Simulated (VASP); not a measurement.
# Sb (Fm-3m) in VASP: single point with PBE

Aim: the single point of Sb with PBE.

Program: VASP 6.6.1. These are calculated values, not measurements. Logs are shortened: lines on timing, memory, paths and dates and some standing lists are left out, and cuts for length are marked.

### Step 1. The cell of the first run

Symmetry: Fm-3m, No. 225, cubic system. The conventional cell has a = 3.593 Å, b = 3.593 Å, c = 3.593 Å, α = 90.00°, β = 90.00°, γ = 90.00°. Within 3.4 Å of Sb (site symmetry m-3m) lie 12 Sb at 2.54 Å.

This isn't the form of Sb at room conditions, which is rhombohedral.

### Step 2. Single point, PBE (11.60 Å³/atom)

File INCAR:

```
SYSTEM = Sb
ALGO = Normal ; EDIFF = 1E-6
ENCUT = 500 ; GGA = PE
GGA_COMPAT = .FALSE. ; ISIF = 2
ISMEAR = -1 ; LASPH = .TRUE.
LCHARG = .FALSE. ; LREAL = .FALSE.
LWAVE = .FALSE. ; NBANDS = 8
NELM = 120 ; PREC = Accurate
SIGMA = 0.1
```

File KPOINTS:

```
k-points
0
G
  18 18 18
  0 0 0
```

File POSCAR:

```
Sb
1.0
    0.0000000000      1.7967259828      1.7967259828
    1.7967259828      0.0000000000      1.7967259828
    1.7967259828      1.7967259828      0.0000000000
Sb
1
Direct
    0.0000000000      0.0000000000      0.0000000000
```

Potentials or basis: VASP PAW PBE potentials, release 64 (Sb).

Run with:

```bash
> cat potpaw_PBE.64/Sb/POTCAR > POTCAR
> mpirun -np 1 vasp_std > vasp.out
```

OUTCAR:

```text
SYSTEM = Sb
   EDIFF = 1E-6
   ENCUT = 500
   GGA = PE
   ISIF = 2
   ISMEAR = -1
   LASPH = .TRUE.
   LREAL = .FALSE.
   NELM = 120
   PREC = Accurate

 ion  position               nearest neighbor table
   1  0.000  0.000  0.000-

  LATTYP: Found a face centered cubic cell.
 ALAT       =     3.5934519656

  Lattice vectors:

 A1 = (   0.0000000000,   1.7967259828,   1.7967259828)
 A2 = (   1.7967259828,   0.0000000000,   1.7967259828)
 A3 = (   1.7967259828,   1.7967259828,   0.0000000000)

Analysis of symmetry for initial positions (statically):
=====================================================================
 Subroutine PRICEL returns:
 Original cell was already a primitive cell.

 Routine SETGRP: Setting up the symmetry group for a
 face centered cubic supercell.

 Subroutine GETGRP returns: Found 48 space group operations
 (whereof 48 operations were pure point group operations)
 out of a pool of 48 trial point group operations.

The static configuration has the point symmetry O_h .

Analysis of symmetry for dynamics (positions and initial velocities):
=====================================================================
 Subroutine PRICEL returns:
 Original cell was already a primitive cell.

 Routine SETGRP: Setting up the symmetry group for a
 face centered cubic supercell.

 Subroutine GETGRP returns: Found 48 space group operations
 (whereof 48 operations were pure point group operations)
 out of a pool of 48 trial point group operations.

The dynamic configuration has the point symmetry O_h .

 Subroutine INISYM returns: Found 48 space group operations
 (whereof 48 operations are pure point group operations),
 and found     1 'primitive' translations

----------------------------------------------------------------------------------------

                                     Primitive cell

  volume of cell :      11.6005

  direct lattice vectors                    reciprocal lattice vectors
     0.000000000  1.796725983  1.796725983    -0.278283948  0.278283948  0.278283948
     1.796725983  0.000000000  1.796725983     0.278283948 -0.278283948  0.278283948
     1.796725983  1.796725983  0.000000000     0.278283948  0.278283948 -0.278283948

  length of vectors
     2.540954253  2.540954253  2.540954253     0.482001937  0.482001937  0.482001937

  position of ions in fractional coordinates (direct lattice)
     0.000000000  0.000000000  0.000000000

  ion indices of the primitive-cell ions
   primitive index   ion index
                 1           1

----------------------------------------------------------------------------------------

 KPOINTS: k-points

Automatic generation of k-mesh.
 Grid dimensions read from file:
 generate k-points for:   18   18   18

 Generating k-lattice:

  Cartesian coordinates                     Fractional coordinates (reciprocal lattice)
    -0.015460219  0.015460219  0.015460219     0.055555556  0.000000000  0.000000000
     0.015460219 -0.015460219  0.015460219     0.000000000  0.055555556  0.000000000
     0.015460219  0.015460219 -0.015460219     0.000000000  0.000000000  0.055555556

  Length of vectors
     0.026777885  0.026777885  0.026777885

  Shift w.r.t. Gamma in fractional coordinates (k-lattice)
     0.000000000  0.000000000  0.000000000

 Subroutine IBZKPT returns following result:
 ===========================================

 Found    195 irreducible k-points:

 Following reciprocal coordinates:
            Coordinates               Weight
  0.000000  0.000000  0.000000      1.000000
  0.055556  0.000000  0.000000      8.000000
  0.111111  0.000000  0.000000      8.000000
  0.166667  0.000000  0.000000      8.000000
  0.222222  0.000000  0.000000      8.000000
  0.277778  0.000000  0.000000      8.000000
[... 16 lines left out ...]
 -0.277778  0.055556  0.000000     24.000000
 -0.222222  0.055556  0.000000     24.000000
 [... further k-points ...]
   k-points           NKPTS =    195   k-points in BZ     NKDIM =    195   number of bands    NBANDS=      8
   number of dos      NEDOS =    301   number of ions     NIONS =      1
   total plane-waves  NPLWV =   8000
   dimension x,y,z NGX =    20 NGY =   20 NGZ =   20
   dimension x,y,z NGXF=    40 NGYF=   40 NGZF=   40
   ions per type =               1
   NGX,Y,Z   is equivalent  to a cutoff of  13.09, 13.09, 13.09 a.u.
   NGXF,Y,Z  is equivalent  to a cutoff of  26.17, 26.17, 26.17 a.u.
 SYSTEM =  Sb
   PREC   = accura    normal or accurate (medium, high low for compatibility)
   ISTART =      0    job   : 0-new  1-cont  2-samecut
   ICHARG =      2    charge: 1-file 2-atom 10-const
   ISPIN  =      1    spin polarized calculation?
   LNONCOLLINEAR =      F non collinear calculations
   LSORBIT =      F    spin-orbit coupling
   LASPH  =      T    aspherical Exc in radial PAW
   ENCUT  =  500.0 eV  36.75 Ry    6.06 a.u.   4.63  4.63  4.63*2*pi/ulx,y,z
   NELM   =    120;   NELMIN=  2; NELMDL= -5     # of ELM steps
   EDIFF  = 0.1E-05   stopping-criterion for ELM
   LREAL  =      F    real-space projection
   EDIFFG = 0.1E-04   stopping-criterion for IOM
   NSW    =      0    number of steps for IOM
   IBRION =     -1    ionic relax: 0-MD 1-quasi-New 2-CG
   NFREE  =      0    steps in history (QN), initial steepest desc. (CG)
   ISIF   =      2    stress and relaxation
   ISYM   =      2    0-nonsym 1-usesym 2-fastsym
   POTIM  = 0.5000    time-step for ionic-motion
   TEBEG  =    0.0;   TEEND  =   0.0 temperature during run
   PSTRESS=    0.0 pullay stress
   NELECT =       5.0000    total number of electrons
   NUPDOWN=      -1.0000    fix difference up-down
   EMIN   =  10.00;   EMAX   =-10.00  energy-range for DOS
   EFERMI =   0.00;   METHOD = LEGACY
   ISMEAR =    -1;   SIGMA  =   0.10  broadening in eV -4-tet -1-fermi 0-gaus
   EFERMI_NEDOS =   21; number of points for ismear=-14 and -15
   IALGO  =     38    algorithm
   IMIX   =      4    mixing-type and parameters
     AMIX     =   0.40;   BMIX     =  1.00
     AMIX_MAG =   1.60;   BMIX_MAG =  1.00
  volume/ion in A,a.u.               =      11.60        78.28
  Fermi-wavevector in a.u.,A,eV,Ry     =   1.236630  2.336891 20.806748  1.529253
  Thomas-Fermi vector in A             =   2.371230
   LORBIT       =      0    0 simple, 1 ext, 2 COOP (PROOUT), +10 PAW based schemes
   GGA     = PE    functional components
   LHFCALC =     F    Hartree Fock is set to
   AEXX    =    0.0000 exact exchange contribution
   IVDW    =     0    specifies the selected vdW correction
   LEPSILON=     F    determine dielectric tensor
   LRPA    =     F    only Hartree local field effects (RPA)
 non-spin polarized calculation
  energy-cutoff  :      500.00
  volume of cell :       11.60
 maximum number of plane-waves:       304
   NGX =  9   NGY =  9   NGZ =  9

 number of electron       5.0000000 magnetization

 Free energy of the ion-electron system (eV)
  ---------------------------------------------------
  ext. energy  EPLUGINS =         0.00000000
  ---------------------------------------------------
  free energy    TOTEN  =         4.52790113 eV

  energy without entropy =        4.54232846  energy(sigma->0) =        4.53511479

 E-fermi :  25.0860     XC(G=0): -14.3301

 val. band max:       25.0383895837   @ k =  -0.3333   0.2222   0.0556
 cond. band min:      25.0954131080   @ k =   0.3333   0.2222   0.0000
 fundamental gap:      0.0570235243
 Fermi energy:        25.0859932491

 k-point     1 :       0.0000    0.0000    0.0000
  band No.  band energies     occupation
      1       1.6979      2.00000
      2      32.7582      0.00000
      3      36.8824      0.00000
      4      36.8824      0.00000
      5      36.8824      0.00000
      6      38.2693      0.00000
      7      38.2693      0.00000
      8      38.2693      0.00000

 k-point     2 :       0.0556    0.0000    0.0000
  band No.  band energies     occupation
      1       1.8206      2.00000
      2      32.5299      0.00000
      3      35.4772      0.00000
      4      36.5621      0.00000
      5      36.5621      0.00000
      6      38.6872      0.00000
      7      38.6872      0.00000
      8      39.3110      0.00000

 k-point     3 :       0.1111    0.0000    0.0000
  band No.  band energies     occupation
      1       2.1900      2.00000
      2      31.2134      0.00000
      3      34.2472      0.00000
      4      36.0270      0.00000
      5      36.0270      0.00000
      6      39.4427      0.00000
      7      39.4427      0.00000
      8      40.2421      0.00000

 k-point     4 :       0.1667    0.0000    0.0000
  band No.  band energies     occupation
      1       2.8091      2.00000
      2      28.6898      0.00000
      3      33.9073      0.00000
      4      35.5193      0.00000
      5      35.5193      0.00000
      6      39.9027      0.00000
      7      39.9027      0.00000
      8      40.7669      0.00000

 k-point     5 :       0.2222    0.0000    0.0000
  band No.  band energies     occupation
      1       3.6822      2.00000
      2      25.7896      0.00176
      3      33.6833      0.00000
      4      35.0639      0.00000
      5      35.0639      0.00000
      6      39.4590      0.00000
      7      39.4590      0.00000
      8      40.9577      0.00000

 k-point     6 :       0.2778    0.0000    0.0000
  band No.  band energies     occupation
      1       4.8134      2.00000
      2      22.8138      2.00000
      3      33.3602      0.00000
      4      34.6487      0.00000
      5      34.6487      0.00000
      6      38.6011      0.00000
      7      38.6011      0.00000
      8      40.9099      0.00000

 k-point     7 :       0.3333    0.0000    0.0000
  band No.  band energies     occupation
      1       6.2052      2.00000
      2      19.8873      2.00000
      3      32.9744      0.00000
      4      34.2640      0.00000
      5      34.2640      0.00000
      6      37.8010      0.00000
      7      37.8010      0.00000
      8      40.8036      0.00000

 k-point     8 :       0.3889    0.0000    0.0000
  band No.  band energies     occupation
      1       7.8547      2.00000
      2      17.0913      2.00000
      3      32.6211      0.00000
      4      33.9263      0.00000
      5      33.9263      0.00000
      6      37.2120      0.00000
      7      37.2120      0.00000
      8      40.7227      0.00000

 k-point     9 :       0.4444    0.0000    0.0000
  band No.  band energies     occupation
      1       9.7398      2.00000
      2      14.4990      2.00000
      3      32.3795      0.00000
      4      33.6855      0.00000
      5      33.6855      0.00000
      6      36.8681      0.00000
      7      36.8681      0.00000
      8      40.6782      0.00000

 k-point    10 :       0.5000    0.0000    0.0000
  band No.  band energies     occupation
      1      11.3839      2.00000
      2      12.6160      2.00000
      3      32.2942      0.00000
      4      33.5971      0.00000
      5      33.5971      0.00000
      6      36.7567      0.00000
      7      36.7567      0.00000
      8      40.6643      0.00000
[... 78 lines left out ...]
 k-point    18 :       0.4444    0.0556    0.0000
  band No.  band energies     occupation
      1       9.2038      2.00000
      2      15.4341      2.00000
      3      32.0613      0.00000
      4      32.6727      0.00000
      5      33.3293      0.00000
      6      37.4833      0.00000
      7      37.8357      0.00000
      8      41.2543      0.00000

 k-point    19 :       0.5000    0.0556    0.0000
  band No.  band energies     occupation
      1      11.1536      2.00000
      2      13.0895      2.00000
      3      31.7818      0.00000
      4      32.9228      0.00000
      5      32.9247      0.00000
      6      37.4022      0.00000
      7      37.5536      0.00000
      8      41.2233      0.00000

 k-point    20 :      -0.4444    0.0556    0.0000
  band No.  band energies     occupation
      1      10.5191      2.00000
      2      13.8037      2.00000
      3      31.5318      0.00000
      4      32.9129      0.00000
      5      33.4268      0.00000
      6      37.1169      0.00000
      7      37.7154      0.00000
      8      41.2683      0.00000

 k-point    21 :      -0.3889    0.0556    0.0000
  band No.  band energies     occupation
      1       8.5737      2.00000
      2      16.3004      2.00000
      3      31.4027      0.00000
      4      33.2032      0.00000
      5      34.1748      0.00000
      6      36.9786      0.00000
      7      37.9539      0.00000
      8      41.4003      0.00000

 k-point    22 :      -0.3333    0.0556    0.0000
  band No.  band energies     occupation
      1       6.8398      2.00000
      2      19.0350      2.00000
      3      31.4323      0.00000
      4      33.7086      0.00000
      5      35.0979      0.00000
      6      37.0172      0.00000
      7      38.2369      0.00000
      8      41.6386      0.00000

 k-point    23 :      -0.2778    0.0556    0.0000
  band No.  band energies     occupation
      1       5.3605      2.00000
      2      21.9219      2.00000
      3      31.6080      0.00000
      4      34.3353      0.00000
      5      35.9801      0.00000
      6      37.3774      0.00000
      7      38.5243      0.00000
      8      41.9802      0.00000

 k-point    24 :      -0.2222    0.0556    0.0000
  band No.  band energies     occupation
      1       4.1416      2.00000
      2      24.8877      1.75792
      3      31.9016      0.00000
      4      34.9347      0.00000
      5      36.5256      0.00000
      6      38.2258      0.00000
      7      38.7970      0.00000
      8      42.3110      0.00000

 [... further k-points ...]

------------------------ aborting loop because EDIFF is reached ----------------------------------------

  FORCE on cell =-STRESS in cart. coord.  units (eV):
  Direction    XX          YY          ZZ          XY          YZ          ZX
  --------------------------------------------------------------------------------------
  -------------------------------------------------------------------------------------
  Total       27.7627725     27.7627725     27.7627725      0.0000000      0.0000000      0.0000000
  in kB     3834.4040584   3834.4040584   3834.4040584      0.0000000      0.0000000      0.0000000
  external PRESSURE =    3834.4040584 kB  Pullay stress =       0.0000000 kB

 VOLUME and BASIS-vectors are now :
 -----------------------------------------------------------------------------
  energy-cutoff  :      500.00
  volume of cell :       11.60
      direct lattice vectors                 reciprocal lattice vectors
     0.000000000  1.796725983  1.796725983    -0.278283948  0.278283948  0.278283948
     1.796725983  0.000000000  1.796725983     0.278283948 -0.278283948  0.278283948
     1.796725983  1.796725983  0.000000000     0.278283948  0.278283948 -0.278283948

 POSITION                                       TOTAL-FORCE (eV/Angst)
 -----------------------------------------------------------------------------------
      0.00000      0.00000      0.00000        -0.000000     -0.000000     -0.000000
 -----------------------------------------------------------------------------------
    total drift:                                0.000000      0.000000     -0.000000

  FREE ENERGIE OF THE ION-ELECTRON SYSTEM (eV)
  ---------------------------------------------------
  free  energy   TOTEN  =         4.5279011265 eV

  energy  without entropy=        4.5423284613  energy(sigma->0) =        4.53511479
```

Run time: 16 s. Hardware: 1 thread of Intel Xeon 8481C, shared host; peak memory 0.13 GiB.

Results:

- Free energy: 4.5279 eV
- Pressure: 383.4 GPa
- Band gap on the k mesh: zero (an odd number of electrons rules out a gap without spin polarisation)

Caveat: the cell stands under pressure; spin-orbit coupling is left out, which moves the levels of the heavy elements; an odd number of electrons without spin polarisation forces a metal; a magnetic or distorted state may lie lower.

The gap in the log of VASP goes by the Fermi energy; the results here count the filled bands.